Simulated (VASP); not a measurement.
# W3Br (Pm-3m) in VASP: a series of runs

Runs on W3Br. Level: PBE. Tasks: single point.

Program: VASP 6.6.1. These are calculated values, not measurements. Logs are shortened: lines on timing, memory, paths and dates and some standing lists are left out, and cuts for length are marked.

### Step 1. The cell of the first run

It takes space group Pm-3m (No. 221, cubic). Conventional cell: a = 4.619 Å, b = 4.619 Å, c = 4.619 Å, α = 90.00°, β = 90.00°, γ = 90.00°. W (site symmetry 4/mmm) has 2 Br at 2.31 Å within 3.1 Å. Br (site symmetry m-3m) has 6 W at 2.31 Å within 3.1 Å.

The cell was generated, and may not be a known phase.

### Step 2. Single point, PBE

INCAR

```
SYSTEM = W3Br
  PREC = Accurate
  ENCUT = 500
  EDIFF = 1E-6
  ISMEAR = 0
  SIGMA = 0.2
  LREAL = .False.
  LASPH = .True.
  NELM = 120
  ALGO = Normal
  ISIF = 2
  LWAVE = .False.
  LCHARG = .False.
  GGA = PE
  NBANDS = 32
  GGA_COMPAT = .False.
```

KPOINTS

```
regular mesh
0
Gamma
  4 4 4
  0 0 0
```

POSCAR

```
W3Br
1.0
    4.6191795669      0.0000000000      0.0000000000
    0.0000000000      4.6191795669      0.0000000000
    0.0000000000      0.0000000000      4.6191795669
W Br
3 1
Direct
    0.0000000000      0.5000000000      0.5000000000
    0.5000000000      0.0000000000      0.5000000000
    0.5000000000      0.5000000000      0.0000000000
    0.5000000000      0.5000000000      0.5000000000
```

Potentials or basis: VASP PAW PBE potentials, release 64 (W_sv, Br).

Run with:

```sh
> cat potpaw_PBE.64/W_sv/POTCAR potpaw_PBE.64/Br/POTCAR > POTCAR
> mpirun -np 1 vasp_std > vasp.out
```

OUTCAR:

```text
SYSTEM = W3Br
   PREC = Accurate
   ENCUT = 500
   EDIFF = 1E-6
   ISMEAR = 0
   LREAL = .False.
   LASPH = .True.
   NELM = 120
   ISIF = 2
   GGA = PE

 ion  position               nearest neighbor table
   1  0.000  0.500  0.500-   4 2.31   4 2.31   2 3.27   3 3.27   2 3.27   2 3.27   3 3.27   3 3.27
                             3 3.27   2 3.27
   2  0.500  0.000  0.500-   4 2.31   4 2.31   1 3.27   3 3.27   1 3.27   3 3.27   3 3.27   3 3.27
                             1 3.27   1 3.27
   3  0.500  0.500  0.000-   4 2.31   4 2.31   1 3.27   1 3.27   2 3.27   2 3.27   2 3.27   2 3.27
                             1 3.27   1 3.27
   4  0.500  0.500  0.500-   1 2.31   2 2.31   3 2.31   3 2.31   2 2.31   1 2.31

  LATTYP: Found a simple cubic cell.
 ALAT       =     4.6191795669

  Lattice vectors:

 A1 = (   4.6191795669,   0.0000000000,   0.0000000000)
 A2 = (   0.0000000000,   4.6191795669,   0.0000000000)
 A3 = (   0.0000000000,   0.0000000000,   4.6191795669)

Analysis of symmetry for initial positions (statically):
=====================================================================
 Subroutine PRICEL returns:
 Original cell was already a primitive cell.

 Routine SETGRP: Setting up the symmetry group for a
 simple cubic supercell.

 Subroutine GETGRP returns: Found 48 space group operations
 (whereof 48 operations were pure point group operations)
 out of a pool of 48 trial point group operations.

The static configuration has the point symmetry O_h .

Analysis of symmetry for dynamics (positions and initial velocities):
=====================================================================
 Subroutine PRICEL returns:
 Original cell was already a primitive cell.

 Routine SETGRP: Setting up the symmetry group for a
 simple cubic supercell.

 Subroutine GETGRP returns: Found 48 space group operations
 (whereof 48 operations were pure point group operations)
 out of a pool of 48 trial point group operations.

The dynamic configuration has the point symmetry O_h .

 Subroutine INISYM returns: Found 48 space group operations
 (whereof 48 operations are pure point group operations),
 and found     1 'primitive' translations

----------------------------------------------------------------------------------------

                                     Primitive cell

  volume of cell :      98.5586

  direct lattice vectors                    reciprocal lattice vectors
     4.619179567  0.000000000  0.000000000     0.216488661  0.000000000  0.000000000
     0.000000000  4.619179567  0.000000000     0.000000000  0.216488661  0.000000000
     0.000000000  0.000000000  4.619179567     0.000000000  0.000000000  0.216488661

  length of vectors
[... 75 lines left out ...]
   IBRION =     -1    ionic relax: 0-MD 1-quasi-New 2-CG
   NFREE  =      0    steps in history (QN), initial steepest desc. (CG)
   ISIF   =      2    stress and relaxation
   ISYM   =      2    0-nonsym 1-usesym 2-fastsym
   POTIM  = 0.5000    time-step for ionic-motion
   TEBEG  =    0.0;   TEEND  =   0.0 temperature during run
   PSTRESS=    0.0 pullay stress
   NELECT =      49.0000    total number of electrons
   NUPDOWN=      -1.0000    fix difference up-down
   EMIN   =  10.00;   EMAX   =-10.00  energy-range for DOS
   EFERMI =   0.00;   METHOD = LEGACY
   ISMEAR =     0;   SIGMA  =   0.20  broadening in eV -4-tet -1-fermi 0-gaus
   EFERMI_NEDOS =   21; number of points for ismear=-14 and -15
   IALGO  =     38    algorithm
   IMIX   =      4    mixing-type and parameters
     AMIX     =   0.40;   BMIX     =  1.00
     AMIX_MAG =   1.60;   BMIX_MAG =  1.00
  volume/ion in A,a.u.               =      24.64       166.28
  Fermi-wavevector in a.u.,A,eV,Ry     =   1.296907  2.450798 22.884544  1.681967
  Thomas-Fermi vector in A             =   2.428333
   LORBIT       =      0    0 simple, 1 ext, 2 COOP (PROOUT), +10 PAW based schemes
   GGA     = PE    functional components
   LHFCALC =     F    Hartree Fock is set to
   AEXX    =    0.0000 exact exchange contribution
   IVDW    =     0    specifies the selected vdW correction
   LEPSILON=     F    determine dielectric tensor
   LRPA    =     F    only Hartree local field effects (RPA)
 non-spin polarized calculation
 Gauss-broadening in eV      SIGMA  =   0.20
  energy-cutoff  :      500.00
  volume of cell :       98.56
 maximum number of plane-waves:      2522
 NGX is ok and might be reduce to    36

 number of electron      49.0000013 magnetization

 Free energy of the ion-electron system (eV)
  ---------------------------------------------------
  ext. energy  EPLUGINS =         0.00000000
  ---------------------------------------------------
  free energy    TOTEN  =       -27.02687265 eV

  energy without entropy =      -26.91488098  energy(sigma->0) =      -26.97087681

 E-fermi :   5.3267     XC(G=0): -10.4283

 val. band max:        5.3015855227   @ k =   0.5000   0.5000   0.0000
 cond. band min:       5.3647749332   @ k =   0.5000   0.5000   0.2500
 fundamental gap:      0.0631894105
 Fermi energy:         5.3266949829

 k-point     1 :       0.0000    0.0000    0.0000
  band No.  band energies     occupation
      1     -68.8288      2.00000
      2     -68.8101      2.00000
      3     -68.8101      2.00000
      4     -33.3261      2.00000
      5     -33.3261      2.00000
      6     -33.3261      2.00000
[... 339 lines left out ...]
     31       7.7430      0.00000
     32       8.9123      0.00000

------------------------ aborting loop because EDIFF is reached ----------------------------------------

  FORCE on cell =-STRESS in cart. coord.  units (eV):
  Direction    XX          YY          ZZ          XY          YZ          ZX
  --------------------------------------------------------------------------------------
  -------------------------------------------------------------------------------------
  Total        0.1358688      0.1358688      0.1358688      0.0000000      0.0000000     -0.0000000
  in kB        2.2086958      2.2086958      2.2086958      0.0000000      0.0000000     -0.0000000
  external PRESSURE =       2.2086958 kB  Pullay stress =       0.0000000 kB

 VOLUME and BASIS-vectors are now :
 -----------------------------------------------------------------------------
  energy-cutoff  :      500.00
  volume of cell :       98.56
      direct lattice vectors                 reciprocal lattice vectors
     4.619179567  0.000000000  0.000000000     0.216488661  0.000000000  0.000000000
     0.000000000  4.619179567  0.000000000     0.000000000  0.216488661  0.000000000
     0.000000000  0.000000000  4.619179567     0.000000000  0.000000000  0.216488661

 POSITION                                       TOTAL-FORCE (eV/Angst)
 -----------------------------------------------------------------------------------
      0.00000      2.30959      2.30959         0.000000      0.000000      0.000000
      2.30959      0.00000      2.30959         0.000000      0.000000      0.000000
      2.30959      2.30959      0.00000         0.000000      0.000000      0.000000
      2.30959      2.30959      2.30959         0.000000      0.000000      0.000000
 -----------------------------------------------------------------------------------
    total drift:                                0.000000      0.000000      0.000000

  FREE ENERGIE OF THE ION-ELECTRON SYSTEM (eV)
  ---------------------------------------------------
  free  energy   TOTEN  =       -27.0268726498 eV

  energy  without entropy=      -26.9148809785  energy(sigma->0) =      -26.97087681
```

It took 29 s on 1 thread of Intel Xeon 8481C, shared host; peak memory 0.21 GiB.

Results:

- Free energy: -27.0269 eV
- Pressure: 0.2 GPa
- Band gap on the k mesh: zero (an odd number of electrons rules out a gap without spin polarisation)

Caveat: spin-orbit coupling is left out, which moves the levels of the heavy elements.

### Step 3. Single point, PBE

This run uses another cell than the first one, of 17.05 Å³/atom.

INCAR

```
SYSTEM = W3Br
PREC     = Accurate       ! precision mode
ENCUT    = 500            ! plane-wave cutoff, eV
EDIFF    = 1E-6           ! SCF threshold, eV
ISMEAR   = 0              ! smearing method
SIGMA    = 0.2            ! smearing width, eV
LREAL    = .False.        ! projectors in reciprocal space
LASPH    = .True.         ! aspherical terms in the spheres
NELM     = 120            ! most SCF steps
ALGO     = Normal         ! electronic algorithm
ISIF     = 2              ! what is computed and relaxed
LWAVE    = .False.        ! write WAVECAR
LCHARG   = .False.        ! write CHGCAR
GGA      = PE             ! functional
NBANDS   = 32             ! bands
GGA_COMPAT= .False.
```

KPOINTS

```
Automatic mesh
0
Gamma
  5 5 5
  0 0 0
```

POSCAR

```
W3Br
1.0
    4.0857595914      0.0000000000      0.0000000000
    0.0000000000      4.0857595914      0.0000000000
    0.0000000000      0.0000000000      4.0857595914
W Br
3 1
Direct
    0.0000000000      0.5000000000      0.5000000000
    0.5000000000      0.0000000000      0.5000000000
    0.5000000000      0.5000000000      0.0000000000
    0.0000000000      0.0000000000      0.0000000000
```

Potentials or basis: VASP PAW PBE potentials, release 64 (W_sv, Br).

Run with:

```sh
> cat potpaw_PBE.64/W_sv/POTCAR potpaw_PBE.64/Br/POTCAR > POTCAR
> mpirun -np 1 vasp_std > vasp.out
```

It took 14 s on 1 thread of Intel Xeon 8481C, shared host; peak memory 0.17 GiB.

It converged, with:

```yaml
Free_energy: -34.2575 eV
Pressure: 0.1 GPa
Band_gap_on_the_k_mesh: zero (an odd number of electrons rules out a gap without spin polarisation)
```

Levels at points of the mesh, in eV from the Fermi level:
```csv
k point,band 20,band 21,band 22,band 23,band 24,band 25,band 26,band 27,band 28,band 29
"(0.00, 0.00, 0.00)",-4.27,-4.27,-4.27,-3.11,0.01,0.01,0.01,2.45,2.45,3.85
```

Caveat: spin-orbit coupling is left out, which moves the levels of the heavy elements.

### Step 4. Single point, PBE

This run uses another cell than the first one, of 17.04 Å³/atom.

INCAR

```
  PREC = Accurate
  ENCUT = 500
  EDIFF = 1E-6
  ISMEAR = 0
  SIGMA = 0.2
  LREAL = False
  LASPH = True
  NELM = 120
  ALGO = Normal
  ISIF = 2
  LWAVE = False
  LCHARG = False
  GGA = PE
  NBANDS = 32
  GGA_COMPAT = False
```

KPOINTS

```
regular mesh
0
Gamma
  5 5 5
```

POSCAR

```
W3Br
1.0
    4.0851803976      0.0000000000      0.0000000000
    0.0000000000      4.0851803976      0.0000000000
    0.0000000000      0.0000000000      4.0851803976
W Br
3 1
Direct
    0.5000000000      0.0000000000      0.5000000000
    0.0000000000      0.5000000000      0.5000000000
    0.5000000000      0.5000000000      0.0000000000
    0.0000000000      0.0000000000      0.0000000000
```

Run with:

```sh
> cat potpaw_PBE.64/W_sv/POTCAR potpaw_PBE.64/Br/POTCAR > POTCAR
> mpirun -np 1 vasp_std > vasp.out
```

Run time: 23 s. Hardware: 1 thread of Intel Xeon 8481C, shared host; peak memory 0.17 GiB.

It converged, with:

```
Free energy            : -34.2574 eV
Pressure               : 0.2 GPa
Band gap on the k mesh : zero (an odd number of electrons rules out a gap without spin polarisation)
```

Levels at points of the mesh, in eV from the Fermi level:
```csv
k point,band 21,band 22,band 23,band 24,band 25,band 26,band 27,band 28
"(0.00, 0.00, 0.00)",-4.27,-4.27,-3.11,0.01,0.01,0.01,2.45,2.45
```

Caveat: spin-orbit coupling is left out, which moves the levels of the heavy elements.

### Step 5. Summary

| cell | k mesh | gap on the mesh (eV) | pressure (GPa) |
| --- | --- | --- | --- |
| a = 4.619 Å, 4 atoms, atomic positions A | 4 × 4 × 4 | none | 0.2 |
| a = 4.086 Å, 4 atoms, atomic positions B | 5 × 5 × 5 | none | 0.1 |
| a = 4.085 Å, 4 atoms, atomic positions B | 5 × 5 × 5 | none | 0.2 |

Alike in all rows: task single point; level PBE; potentials or basis VASP PAW PBE potentials, release 64 (W_sv, Br); no spin polarisation; cutoff (eV) 500; smearing gaussian 0.2 eV.

Caveats: spin-orbit coupling is left out, which moves the levels of the heavy elements.

Total energies depend on the potentials used, so only differences within one code and one set of settings carry meaning.

The gap in the log of VASP goes by the Fermi energy; the results here count the filled bands.